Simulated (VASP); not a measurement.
# B16CN16O in VASP: further runs, part 2 of 2

VASP 6.6.1. The steps go on from the part before.

### 4 Single point, PBE

Input file INCAR:

```
PREC = Accurate
ENCUT = 520
EDIFF = 1E-6
ISMEAR = 0
SIGMA = 0.05
LREAL = Auto
LASPH = T
NELM = 120
ALGO = Normal
ISIF = 2
LWAVE = F
LCHARG = F
GGA = PE
NBANDS = 92
GGA_COMPAT = F
NELMDL = -8
```

Input file KPOINTS:

```
regular mesh
0
Gamma
  1 1 1
```

Input file POSCAR:

```
B16CN16O
1.0
   10.0400000000      0.0000000000      0.0000000000
   -5.0200000000      8.6948950000      0.0000000000
    0.0000000000      0.0000000000     11.0000000000
B N C O
16 16 1 1
Direct
    0.0000163863      0.0003985097      0.0808071818
    0.0000105938      0.2503899127      0.0807988182
    0.0000309492      0.5003776354      0.0805660000
    0.0000636468      0.7503221143      0.0804910000
    0.2500164875      0.0003405447      0.0805173636
    0.2500071611      0.2503892226      0.0807893636
    0.2499919188      0.5003830409      0.0807357273
    0.2499965899      0.7503477615      0.0805371818
    0.5000052050      0.0003490554      0.0806809091
    0.5000085948      0.2503608152      0.0806870000
    0.4999821133      0.5003660194      0.0807938182
    0.4999824449      0.7503640930      0.0807902727
    0.7499990806      0.0003728625      0.0808318182
    0.7500222763      0.2503650705      0.0806960909
    0.7500286465      0.5003558985      0.0805512727
    0.7499755897      0.7503591475      0.0808135455
    0.1666731960      0.0836973880      0.0807856364
    0.1666726447      0.3337008670      0.0807961818
    0.1666737772      0.5836997457      0.0805266364
    0.1666863221      0.8337098953      0.0801920000
    0.4166791886      0.0837006082      0.0806200909
    0.4166731539      0.3337002920      0.0807661818
    0.4166724444      0.5837006657      0.0807915455
    0.4166733161      0.8336986243      0.0806702727
    0.6666755176      0.0836978480      0.0807536364
    0.6666729679      0.3336945415      0.0806425455
    0.6666759572      0.5837003207      0.0808032727
    0.6666751860      0.8336997744      0.0808609091
    0.9166735985      0.0836981930      0.0808648182
    0.9166747055      0.3337004070      0.0806956364
    0.9166645602      0.5836892797      0.0802690909
    0.9166838018      0.8336901136      0.0809333636
    0.9912605436      0.7606348323      0.4154008182
    0.9313195106      0.8115149177      0.4698128182
```

Potentials or basis: VASP PAW PBE potentials, release 64 (B, N, C, O).

Command:

```bash
$ cat potpaw_PBE.64/B/POTCAR potpaw_PBE.64/N/POTCAR potpaw_PBE.64/C/POTCAR potpaw_PBE.64/O/POTCAR > POTCAR
$ mpirun -np 1 vasp_gam > vasp.out
```

OUTCAR:

```text
PREC = Accurate
   ENCUT = 520
   EDIFF = 1E-6
   ISMEAR = 0
   LREAL = Auto
   LASPH = T
   NELM = 120
   ISIF = 2
   GGA = PE
   NELMDL = -8

 ion  position               nearest neighbor table
   1  0.000  0.000  0.081-  29 1.45  17 1.45  32 1.45
   2  0.000  0.250  0.081-  30 1.45  18 1.45  29 1.45
   3  0.000  0.500  0.081-  19 1.45  30 1.45  31 1.45
   4  0.000  0.750  0.080-  20 1.45  31 1.45  32 1.45
   5  0.250  0.000  0.081-  20 1.45  21 1.45  17 1.45
   6  0.250  0.250  0.081-  18 1.45  22 1.45  17 1.45
[... 24 lines left out ...]
  31  0.917  0.584  0.080-   4 1.45  15 1.45   3 1.45
  32  0.917  0.834  0.081-  16 1.45   1 1.45   4 1.45
  33  0.991  0.761  0.415-  34 1.14
  34  0.931  0.812  0.470-  33 1.14

  LATTYP: Found a hexagonal cell.
 ALAT       =    10.0400000000
 C/A-ratio  =     1.0956175299

  Lattice vectors:

 A1 = (  10.0400000000,   0.0000000000,   0.0000000000)
 A2 = (  -5.0200000000,   8.6948950000,   0.0000000000)
 A3 = (   0.0000000000,   0.0000000000,  11.0000000000)
[... 219 lines left out ...]
 cond. band min:       0.4949037703   @ k =   0.0000   0.0000   0.0000
 fundamental gap:      4.5995421698
 Fermi energy:        -3.8001934763

 k-point     1 :       0.0000    0.0000    0.0000
  band No.  band energies     occupation
      1     -26.7802      2.00000
      2     -20.8308      2.00000
      3     -19.6874      2.00000
      4     -19.6867      2.00000
      5     -19.6855      2.00000
      6     -19.6831      2.00000
[... 73 lines left out ...]
     80       2.5149      0.00000
     81       2.5211      0.00000
 [bands above 81 left out]

------------------------ aborting loop because EDIFF is reached ----------------------------------------

  FORCE on cell =-STRESS in cart. coord.  units (eV):
  Direction    XX          YY          ZZ          XY          YZ          ZX
  --------------------------------------------------------------------------------------
  -------------------------------------------------------------------------------------
  Total        2.0837866      1.6379537     -0.0542667     -0.3113127      0.2185553     -0.4212389
  in kB        3.4767470      2.7328858     -0.0905426     -0.5194176      0.3646541     -0.7028269
  external PRESSURE =       2.0396967 kB  Pullay stress =       0.0000000 kB

 VOLUME and BASIS-vectors are now :
 -----------------------------------------------------------------------------
  energy-cutoff  :      520.00
  volume of cell :      960.26
      direct lattice vectors                 reciprocal lattice vectors
    10.040000000  0.000000000  0.000000000     0.099601594  0.057505007  0.000000000
    -5.020000000  8.694895000  0.000000000     0.000000000  0.115010014  0.000000000
     0.000000000  0.000000000 11.000000000     0.000000000  0.000000000  0.090909091

 POSITION                                       TOTAL-FORCE (eV/Angst)
 -----------------------------------------------------------------------------------
     -0.00184      0.00346      0.88888         0.002345     -0.008238      0.001752
     -1.25685      2.17711      0.88879         0.000199     -0.003125      0.000708
     -2.51158      4.35073      0.88623        -0.005638      0.003777      0.000127
     -3.76598      6.52397      0.88540        -0.003506      0.000840      0.003573
      2.50846      0.00296      0.88569        -0.001459     -0.006803      0.000378
      1.25312      2.17711      0.88868         0.001471     -0.004747      0.000743
[... 26 lines left out ...]
      6.13387      6.61364      4.56941         0.706445     -0.367673     -0.496838
      5.27664      7.05604      5.16794        -0.713761      0.369037      0.495675
 -----------------------------------------------------------------------------------
    total drift:                                0.010753     -0.024281      0.020456

  FREE ENERGIE OF THE ION-ELECTRON SYSTEM (eV)
  ---------------------------------------------------
  free  energy   TOTEN  =      -296.1388223819 eV

  energy  without entropy=     -296.1388223819  energy(sigma->0) =     -296.13882238
```

OSZICAR:

```text
N       E                     dE             d eps       ncg     rms          rms(c)
DAV:   1     0.136357033226E+04    0.13636E+04   -0.64875E+04   192   0.127E+03
DAV:   2    -0.119342217054E+03   -0.14829E+04   -0.14141E+04   264   0.311E+02
DAV:   3    -0.320397187780E+03   -0.20105E+03   -0.19968E+03   216   0.127E+02
[... 18 lines left out ...]
DAV:  22    -0.296138806292E+03   -0.92749E-04   -0.75144E-06   184   0.466E-03    0.120E-03
DAV:  23    -0.296138817318E+03   -0.11026E-04   -0.99957E-07   152   0.309E-03    0.955E-04
DAV:  24    -0.296138820880E+03   -0.35616E-05   -0.45480E-07   144   0.218E-03    0.502E-04
DAV:  25    -0.296138821886E+03   -0.10062E-05   -0.16153E-07   144   0.125E-03    0.584E-04
DAV:  26    -0.296138822382E+03   -0.49588E-06   -0.60074E-08   152   0.112E-03
   1 F= -.29613882E+03 E0= -.29613882E+03  d E =-.524843E-17
```

Wall time 5.3 min (1 thread of Intel Xeon 8481C, shared host); peak memory 1 GiB.

What came out:

| Property | Result |
| --- | --- |
| Free energy | -296.1388 eV |
| Largest force | 0.944 eV/Å |
| Band gap on the k mesh | 4.60 eV |

Forces on the atoms (eV/Å):
```
B    0.002 -0.008  0.002
B    0.000 -0.003  0.001
B   -0.006  0.004  0.000
B   -0.004  0.001  0.004
B   -0.001 -0.007  0.000
B    0.001 -0.005  0.001
B   -0.001  0.000  0.000
B   -0.006  0.002  0.000
B   -0.001 -0.001  0.000
B    0.002 -0.001  0.000
B    0.005  0.000  0.001
B    0.003  0.000  0.001
B    0.003 -0.002  0.001
B    0.000  0.001  0.000
B    0.005  0.004  0.000
B    0.008  0.001  0.002
N    0.000  0.005  0.000
N    0.000  0.002  0.000
N    0.003 -0.001 -0.001
N    0.004  0.001 -0.002
N    0.001  0.002  0.000
N   -0.001  0.001  0.000
N   -0.001  0.001  0.000
N    0.001  0.001  0.000
N    0.000  0.001  0.000
N   -0.001 -0.001  0.000
N   -0.004 -0.001  0.000
N   -0.003  0.001 -0.001
N   -0.002  0.004 -0.001
N    0.001 -0.001  0.000
N    0.002 -0.003 -0.002
N   -0.002  0.002 -0.001
C    0.706 -0.368 -0.497
O   -0.714  0.369  0.496
```

Caveat: the k points lie up to 0.72 Å⁻¹ apart; there is no dipole correction, which matters where the two faces differ.
